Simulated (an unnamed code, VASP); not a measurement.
# One calculation of Mn3AlN, two programs

```xyz
5
Lattice="2.7664 -3.2368 0.0000 2.7664 3.2368 0.0000 0.0000 0.0000 3.7969" Properties=species:S:1:pos:R:3 pbc="T T T"
Mn    2.7664   -1.6721    0.0000
Mn    2.7664    1.6721    0.0000
Mn    2.7664    0.0000    0.0000
Al    0.0000    0.0000    0.0000
N     0.0000    0.0000    1.8985
```

Alike in both runs: task single point; functional PBE; k mesh 4 × 4 × 4; occupations gaussian, width 0.1 eV; collinear spin.

```csv
,VASP,unnamed code
version,VASP 6.6.1,unnamed code
potentials or method,"VASP PAW PBE potentials, release 64 (Mn_pv, Al, N)","scalar-relativistic, plane waves, PAW"
plane-wave cutoff (eV),520,420
valence electrons in the cell,47,53
```

```csv
,VASP,unnamed code,unnamed code less VASP
gap on the k mesh at the Fermi level (eV),none,none,-
rms of the force components (eV/Å),4.577,5.955,+1.3785
net moment per atom (μB),0.08,0.08,+0.004
size of the moment on the site where the two differ most (μB),0.98,0.77,-0.210
```

Site moments also hang on the region over which each program counts them. Atom by atom the forces differ by 1.379 eV/Å (rms over components). A gap of «none» marks a metal or a gap that the smearing closes. The functional is the same, so the differences come from potentials, cutoffs and numerics. VASP's potentials hold 47 valence electrons a cell and the unnamed code's 53, so a difference there can come from the potentials and not from the codes. The unnamed code's warnings: seeded moment not kept.

The k mesh is coarse, so the values compare programs but aren't converged.

Run times:

|  | VASP | unnamed code |
| --- | --- | --- |
| wall time | not given | 19 s |
| run on | 1 core | 1 thread |
| processor | Intel Xeon Platinum 8488C (Sapphire Rapids) | Arm Neoverse V1 |
| launch command | `mpirun -np 1 vasp_std > vasp.out` | `dft run input.yaml --threads 1 --pin off --max-ram 2560MiB --backend cpu --events-out ev --progress --plain --runs-dir out` |

Each time is that of a single run on a shared host, so it is rough. A run may also have computed things that aren't shown. The unnamed code was a development build.
